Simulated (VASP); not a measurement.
# SiO2 (P1) in VASP: single point with HSE06

Aim: the single point of SiO2 with HSE06.

Program: VASP 6.6.1. These are calculated values, not measurements. Logs are shortened: lines on timing, memory, paths and dates and some standing lists are left out, and cuts for length are marked.

**1. The cell of the first run**

The typed cell holds 12 atoms: a = 5.063 Å, b = 5.063 Å, c = 10.127 Å, α = 121.42°, β = 121.42°, γ = 87.56°.

**2. Single point, HSE06**

The input, POSCAR:

```
SiO2
1.0
   -2.4772900000      2.4772900000      3.6556710000
    2.4772900000     -2.4772900000      3.6556710000
    4.9545800000      4.9545800000     -7.3113420000
Si O
4 8
Direct
    0.0184710000     -0.0052360000      0.0015600000
    0.7511570000      0.2565980000      0.2444620000
   -0.0058720000      0.0021200000      0.5009080000
    0.7504170000      0.2432500000      0.7507570000
    0.3717230000      0.2158500000      0.1691480000
    0.9651200000      0.6209520000      0.4222600000
    0.7710510000      0.1283340000      0.0744440000
    0.8497380000      0.0376200000      0.3250590000
    0.3628540000      0.2331890000      0.6683940000
    0.9701540000      0.6251510000      0.9242580000
    0.7762660000      0.1288150000      0.5622500000
    0.8731530000      0.0259270000      0.8243810000
```

The input, INCAR.step1:

```
  PREC = Accurate
  ENCUT = 520
  EDIFF = 1E-5
  ISMEAR = 0
  SIGMA = 0.01
  LREAL = False
  LASPH = True
  NELM = 120
  ALGO = Normal
  ISIF = 2
  LWAVE = True
  NBANDS = 44
  GGA = PE
  GGA_COMPAT = False
```

The input, INCAR.step2:

```
  PREC = Accurate
  ENCUT = 520
  EDIFF = 1E-6
  ISMEAR = 0
  SIGMA = 0.01
  LREAL = False
  LASPH = True
  NELM = 120
  ALGO = Normal
  ISIF = 2
  LWAVE = False
  LCHARG = True
  GGA = PE
  LHFCALC = True
  HFSCREEN = 0.2079
  PRECFOCK = Fast
  LELF = True
  LVHAR = True
  NBANDS = 44
  ISTART = 1
  GGA_COMPAT = False
```

The input, KPOINTS:

```
Automatic mesh
0
Gamma
  1 1 1
```

Potentials or basis: VASP PAW PBE potentials, release 64 (Si, O).

Started as:

```sh
> cat potpaw_PBE.64/Si/POTCAR potpaw_PBE.64/O/POTCAR > POTCAR
> cp INCAR.step1 INCAR
> mpirun -np 1 vasp_gam > vasp.out
> cp INCAR.step2 INCAR
> mpirun -np 1 vasp_gam > vasp.out
```

OUTCAR:

```text
PREC = Accurate
   ENCUT = 520
   EDIFF = 1E-6
   ISMEAR = 0
   LREAL = False
   LASPH = True
   NELM = 120
   ISIF = 2
   GGA = PE
   LHFCALC = True
   HFSCREEN = 0.2079
   PRECFOCK = Fast
   ISTART = 1

 ion  position               nearest neighbor table
   1  0.018  0.995  0.002-   5 1.54  10 1.58  12 1.64   7 1.72   2 3.01   4 3.08   4 3.09   2 3.09

   2  0.751  0.257  0.244-   7 1.55   6 1.58   8 1.62   5 1.63   1 3.01   3 3.06   1 3.09
   3  0.994  0.002  0.501-  11 1.50   9 1.60   6 1.64   8 1.64   4 3.05   2 3.06   4 3.10
   4  0.750  0.243  0.751-  12 1.57  10 1.63   9 1.68  11 1.76   3 3.05   1 3.08   1 3.09   3 3.10

   5  0.372  0.216  0.169-   1 1.54   2 1.63
   6  0.965  0.621  0.422-   2 1.58   3 1.64
   7  0.771  0.128  0.074-   2 1.55   1 1.72
   8  0.850  0.038  0.325-   2 1.62   3 1.64
   9  0.363  0.233  0.668-   3 1.60   4 1.68
  10  0.970  0.625  0.924-   1 1.58   4 1.63
  11  0.776  0.129  0.562-   3 1.50   4 1.76
  12  0.873  0.026  0.824-   4 1.57   1 1.64

  LATTYP: Found a base centered orthorhombic cell.
 ALAT       =     7.0068342319
 B/A-ratio  =     1.0434586802
 C/A-ratio  =     1.0000000000

  Lattice vectors:

 A1 = (  -2.4772900000,   2.4772900000,  -3.6556710000)
 A2 = (  -2.4772900000,   2.4772900000,   3.6556710000)
 A3 = (   4.9545800000,   4.9545800000,   0.0000000000)

Analysis of symmetry for initial positions (statically):
=====================================================================
 Subroutine PRICEL returns:
 Original cell was already a primitive cell.

 Routine SETGRP: Setting up the symmetry group for a
 base centered orthorhombic supercell.

 Subroutine GETGRP returns: Found  1 space group operations
 (whereof  1 operations were pure point group operations)
 out of a pool of  8 trial point group operations.

The static configuration has the point symmetry C_1 .

Analysis of symmetry for dynamics (positions and initial velocities):
=====================================================================
 Subroutine PRICEL returns:
 Original cell was already a primitive cell.

 Routine SETGRP: Setting up the symmetry group for a
 base centered orthorhombic supercell.

 Subroutine GETGRP returns: Found  1 space group operations
 (whereof  1 operations were pure point group operations)
 out of a pool of  8 trial point group operations.

The dynamic configuration has the point symmetry C_1 .

 Subroutine INISYM returns: Found  1 space group operations
 (whereof  1 operations are pure point group operations),
 and found     1 'primitive' translations

----------------------------------------------------------------------------------------

                                     Primitive cell

  volume of cell :     179.4778

  direct lattice vectors                    reciprocal lattice vectors
    -2.477290000  2.477290000  3.655671000     0.000000000  0.201833455  0.136773796
     2.477290000 -2.477290000  3.655671000     0.201833455  0.000000000  0.136773796
     4.954580000  4.954580000 -7.311342000     0.100916728  0.100916728  0.000000000

  length of vectors
     5.063384436  5.063384436 10.126768872     0.243811023  0.243811023  0.142717805

  position of ions in fractional coordinates (direct lattice)
     0.018471000  0.994764000  0.001560000
     0.751157000  0.256598000  0.244462000
     0.994128000  0.002120000  0.500908000
     0.750417000  0.243250000  0.750757000
     0.371723000  0.215850000  0.169148000
     0.965120000  0.620952000  0.422260000
     0.771051000  0.128334000  0.074444000
     0.849738000  0.037620000  0.325059000
     0.362854000  0.233189000  0.668394000
     0.970154000  0.625151000  0.924258000
     0.776266000  0.128815000  0.562250000
     0.873153000  0.025927000  0.824381000

  ion indices of the primitive-cell ions
   primitive index   ion index
                 1           1
                 2           2
                 3           3
                 4           4
                 5           5
                 6           6
                 7           7
                 8           8
                 9           9
                10          10
                11          11
                12          12

----------------------------------------------------------------------------------------

 KPOINTS: Automatic mesh

Automatic generation of k-mesh.
 Grid dimensions read from file:
 generate k-points for:    1    1    1

 Generating k-lattice:

  Cartesian coordinates                     Fractional coordinates (reciprocal lattice)
     0.000000000  0.201833455  0.136773796     1.000000000  0.000000000  0.000000000
     0.201833455  0.000000000  0.136773796     0.000000000  1.000000000  0.000000000
     0.100916728  0.100916728  0.000000000     0.000000000  0.000000000  1.000000000

  Length of vectors
     0.243811023  0.243811023  0.142717805

  Shift w.r.t. Gamma in fractional coordinates (k-lattice)
     0.000000000  0.000000000  0.000000000

 Subroutine IBZKPT returns following result:
 ===========================================

 Found      1 irreducible k-points:

 Following reciprocal coordinates:
            Coordinates               Weight
  0.000000  0.000000  0.000000      1.000000
   k-points           NKPTS =      1   k-points in BZ     NKDIM =      1   number of bands    NBANDS=     44
   number of dos      NEDOS =    301   number of ions     NIONS =     12
   total plane-waves  NPLWV = 128000
   dimension x,y,z NGX =    40 NGY =   40 NGZ =   80
   dimension x,y,z NGXF=    80 NGYF=   80 NGZF=  160
   ions per type =               4   8
   NGX,Y,Z   is equivalent  to a cutoff of  13.13, 13.13, 13.13 a.u.
   NGXF,Y,Z  is equivalent  to a cutoff of  26.27, 26.27, 26.27 a.u.
 SYSTEM =  unknown system
   PREC   = accura    normal or accurate (medium, high low for compatibility)
   ISTART =      1    job   : 0-new  1-cont  2-samecut
   ICHARG =      0    charge: 1-file 2-atom 10-const
   ISPIN  =      1    spin polarized calculation?
   LNONCOLLINEAR =      F non collinear calculations
   LSORBIT =      F    spin-orbit coupling
   LASPH  =      T    aspherical Exc in radial PAW
   ENCUT  =  520.0 eV  38.22 Ry    6.18 a.u.   9.41  9.41 18.83*2*pi/ulx,y,z
   NELM   =    120;   NELMIN=  2; NELMDL=  0     # of ELM steps
   EDIFF  = 0.1E-05   stopping-criterion for ELM
   LREAL  =      F    real-space projection
   EDIFFG = 0.1E-04   stopping-criterion for IOM
   NSW    =      0    number of steps for IOM
   IBRION =     -1    ionic relax: 0-MD 1-quasi-New 2-CG
   NFREE  =      0    steps in history (QN), initial steepest desc. (CG)
   ISIF   =      2    stress and relaxation
   ISYM   =      3    0-nonsym 1-usesym 2-fastsym
   POTIM  = 0.5000    time-step for ionic-motion
   TEBEG  =    0.0;   TEEND  =   0.0 temperature during run
   PSTRESS=    0.0 pullay stress
   NELECT =      64.0000    total number of electrons
   NUPDOWN=      -1.0000    fix difference up-down
   EMIN   =  10.00;   EMAX   =-10.00  energy-range for DOS
   EFERMI =   0.00;   METHOD = LEGACY
   ISMEAR =     0;   SIGMA  =   0.01  broadening in eV -4-tet -1-fermi 0-gaus
   EFERMI_NEDOS =   21; number of points for ismear=-14 and -15
   IALGO  =     38    algorithm
   IMIX   =      1    mixing-type and parameters
     AMIX     =   0.40;   BMIX     =  1.00
     AMIX_MAG =   1.60;   BMIX_MAG =  1.00
  volume/ion in A,a.u.               =      14.96       100.93
  Fermi-wavevector in a.u.,A,eV,Ry     =   1.160908  2.193798 18.336680  1.347708
  Thomas-Fermi vector in A             =   2.297486
   LORBIT       =      0    0 simple, 1 ext, 2 COOP (PROOUT), +10 PAW based schemes
   GGA     = PE    functional components
   LHFCALC =     T    Hartree Fock is set to
   PRECFOCK=fast      Normal, Fast or Accurate (Low or Medium for compatibility)
   ENCUT4O =  -1.0   cutoff for four orbital integrals eV
   NKREDX  =     1    reduce k-point grid by
   NKREDY  =     1    reduce k-point grid by
   NKREDZ  =     1    reduce k-point grid by
   AEXX    =    0.2500 exact exchange contribution
   HFSCREEN=    0.2079 screening length (either q_TF or 0.3 A-1)
   HFSCREENC=   0.2079 screening length for correlation (either q_TF or 0.3 A-1)
   ENCUTFOCK=  -1.0 apply spherical cutoff to Coloumb kernel
   IVDW    =     0    specifies the selected vdW correction
   LEPSILON=     F    determine dielectric tensor
   LRPA    =     F    only Hartree local field effects (RPA)
 non-spin polarized calculation
 Gauss-broadening in eV      SIGMA  =   0.01
  energy-cutoff  :      520.00
  volume of cell :      179.48
 maximum number of plane-waves:      2412
 NGX is ok and might be reduce to    40
  NGX = 20; NGY = 20; NGZ = 40

 number of electron      64.0000002 magnetization

 Free energy of the ion-electron system (eV)
  ---------------------------------------------------
  ext. energy  EPLUGINS =         0.00000000
  ---------------------------------------------------
  free energy    TOTEN  =      -114.88356749 eV

  energy without entropy =     -114.88356749  energy(sigma->0) =     -114.88356749

 E-fermi :  -1.3206     XC(G=0):  -6.7650

 val. band max:       -1.4502935105   @ k =   0.0000   0.0000   0.0000
 cond. band min:       5.9057736183   @ k =   0.0000   0.0000   0.0000
 fundamental gap:      7.3560671288
 Fermi energy:        -1.3206433327

 k-point     1 :       0.0000    0.0000    0.0000
  band No.  band energies     occupation
      1     -22.5807      2.00000
      2     -21.6034      2.00000
      3     -21.5560      2.00000
      4     -20.7523      2.00000
      5     -20.4483      2.00000
      6     -20.2340      2.00000
      7     -20.2039      2.00000
      8     -19.5795      2.00000
      9     -11.4016      2.00000
     10      -9.3441      2.00000
     11      -9.1571      2.00000
     12      -7.6761      2.00000
     13      -7.4683      2.00000
     14      -7.2212      2.00000
     15      -6.7172      2.00000
     16      -6.4602      2.00000
     17      -4.7597      2.00000
     18      -4.6056      2.00000
     19      -4.4043      2.00000
     20      -4.0797      2.00000
     21      -4.0138      2.00000
     22      -3.8767      2.00000
     23      -3.4766      2.00000
     24      -3.3686      2.00000
     25      -3.2889      2.00000
     26      -2.8511      2.00000
     27      -2.7755      2.00000
     28      -2.5775      2.00000
     29      -2.1803      2.00000
     30      -2.1047      2.00000
     31      -1.5317      2.00000
     32      -1.4503      2.00000
     33       5.9058      0.00000
     34       8.8525      0.00000
     35       9.2057      0.00000
     36       9.2873      0.00000
     37       9.9605      0.00000
     38      10.4442      0.00000
     39      10.8669      0.00000
     40      11.0938      0.00000
     41      11.2178      0.00000
     42      11.3533      0.00000
     43      11.6674      0.00000
     44      12.0119      0.00000

------------------------ aborting loop because EDIFF is reached ----------------------------------------

  FORCE on cell =-STRESS in cart. coord.  units (eV):
  Direction    XX          YY          ZZ          XY          YZ          ZX
  --------------------------------------------------------------------------------------
  -------------------------------------------------------------------------------------
  Total        2.8051101      0.1917395      2.1273707      0.0400812      3.3778225      0.9447936
  in kB       25.0408870      1.7116362     18.9907873      0.3578004     30.1534228      8.4340608
  external PRESSURE =      15.2477701 kB  Pullay stress =       0.0000000 kB

 VOLUME and BASIS-vectors are now :
 -----------------------------------------------------------------------------
  energy-cutoff  :      520.00
  volume of cell :      179.48
      direct lattice vectors                 reciprocal lattice vectors
    -2.477290000  2.477290000  3.655671000     0.000000000  0.201833455  0.136773796
     2.477290000 -2.477290000  3.655671000     0.201833455  0.000000000  0.136773796
     4.954580000  4.954580000 -7.311342000     0.100916728  0.100916728  0.000000000

 POSITION                                       TOTAL-FORCE (eV/Angst)
 -----------------------------------------------------------------------------------
      2.42629     -2.41083      3.69265         1.728259     -3.345039     -2.255409
     -0.01396      2.43637      1.89668         0.673937      1.237498     -3.038596
      0.02430      4.93928     -0.02035        -4.061155     -0.375491      2.374537
      2.46329      4.97609     -1.85652        -0.296438     -3.099193      1.479125
      0.45191      1.22420      0.91127         1.045213      1.919427      1.630419
      1.23952      2.94472      2.71087         2.178800      0.406153      1.722292
     -1.22336      1.96104      2.74357        -3.745799     -0.145384      2.576049
     -0.40132      3.62238      0.86727        -1.197481      0.018042      0.295595
      2.99039      3.63283     -2.70792        -0.489013      3.242916      1.382023
      3.72464      5.43398     -0.92566        -0.687006      0.481672     -0.666751
      1.18179      4.38964     -0.80212         5.570065     -0.482068     -5.137606
      1.98564      6.18329     -2.74059        -0.719382      0.141465     -0.361679
 -----------------------------------------------------------------------------------
    total drift:                               -0.000027      0.000235     -0.000009

  FREE ENERGIE OF THE ION-ELECTRON SYSTEM (eV)
  ---------------------------------------------------
  free  energy   TOTEN  =      -114.8835674926 eV

  energy  without entropy=     -114.8835674926  energy(sigma->0) =     -114.88356749
```

Wall time 2 min (1 thread of Intel Xeon Platinum 8375C at 2.90GHz (Ice Lake), shared host); peak memory 0.43 GiB.

What came out:

* Free energy: -114.8836 eV
* Pressure: 1.5 GPa
* Largest force: 7.593 eV/Å

Forces on the atoms (eV/Å):
```
Si   1.728 -3.345 -2.255
Si   0.674  1.237 -3.039
Si  -4.061 -0.375  2.375
Si  -0.296 -3.099  1.479
O    1.045  1.919  1.630
O    2.179  0.406  1.722
O   -3.746 -0.145  2.576
O   -1.197  0.018  0.296
O   -0.489  3.243  1.382
O   -0.687  0.482 -0.667
O    5.570 -0.482 -5.138
O   -0.719  0.141 -0.362
```

Levels at points of the mesh, in eV from the Fermi level:
```tsv
k point	band 28	band 29	band 30	band 31	band 32	band 33	band 34	band 35	band 36	band 37
(0.00, 0.00, 0.00)	-1.26	-0.86	-0.78	-0.21	-0.13	7.23	10.17	10.53	10.61	11.28
```

Caveat: the k points lie up to 1.24 Å⁻¹ apart; the PAW data sets were made with another functional, which shifts forces and pressure a little.
